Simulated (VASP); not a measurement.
Write the native input for VASP 6.6.1 that does the following.

* Task: single point
* Functional: LDA
* Potentials or basis: VASP PAW LDA potentials, release 64 (In_d, P)
* Cutoff: 400 eV
* k mesh: 9 × 9 × 1
* Occupations: gaussian, width 0.02 eV
* Spin: no spin polarisation
* Dipole correction: yes
* Further INCAR settings: ALGO = Normal; EDIFF = 1e-06; NBANDS = 16; NELMDL = -8

The structure of InP lies in POSCAR:

```
InP
1.0
    4.2780000000      0.0000000000      0.0000000000
   -2.1390000000      3.7048566774      0.0000000000
    0.0000000000      0.0000000000     28.0000000000
In P
1 1
Direct
    0.3333333333      0.6666666667      0.5153035714
    0.6666666667      0.3333333333      0.4846964286
```

One way to write it, as run:

INCAR

```
PREC     = Accurate       # precision mode
ENCUT    = 400            # plane-wave cutoff, eV
EDIFF    = 1E-6           # SCF threshold, eV
ISMEAR   = 0              # smearing method
SIGMA    = 0.02           # smearing width, eV
LREAL    = F              # projectors in reciprocal space
LASPH    = T              # aspherical terms in the spheres
NELM     = 120            # most SCF steps
ALGO     = Normal         # electronic algorithm
ISIF     = 2              # what is computed and relaxed
LWAVE    = F              # write WAVECAR
LCHARG   = F              # write CHGCAR
LDIPOL   = T            
IDIPOL   = 3            
DIPOL    = 0.5 0.5 0.500
NBANDS   = 16             # bands
GGA_COMPAT= F            
NELMDL   = -8
```

KPOINTS

```
regular mesh
0
Gamma
  9 9 1
```

Potentials or basis: VASP PAW LDA potentials, release 64 (In_d, P).

Launch:

```console
$ cat potpaw_LDA.64/In_d/POTCAR potpaw_LDA.64/P/POTCAR > POTCAR
$ mpirun -np 1 vasp_std > vasp.out
```

Results of the run:

```yaml
Largest_force: 1.278 eV/Å
Band_gap_on_the_k_mesh: 1.09 eV, direct
```

Caveat: spin-orbit coupling is left out, which moves the levels of the heavy elements.

Run time: 87 s on 1 thread of AMD EPYC 7R43 64-Core Processor (Zen 3) (shared host), peak memory 0.28 GiB.
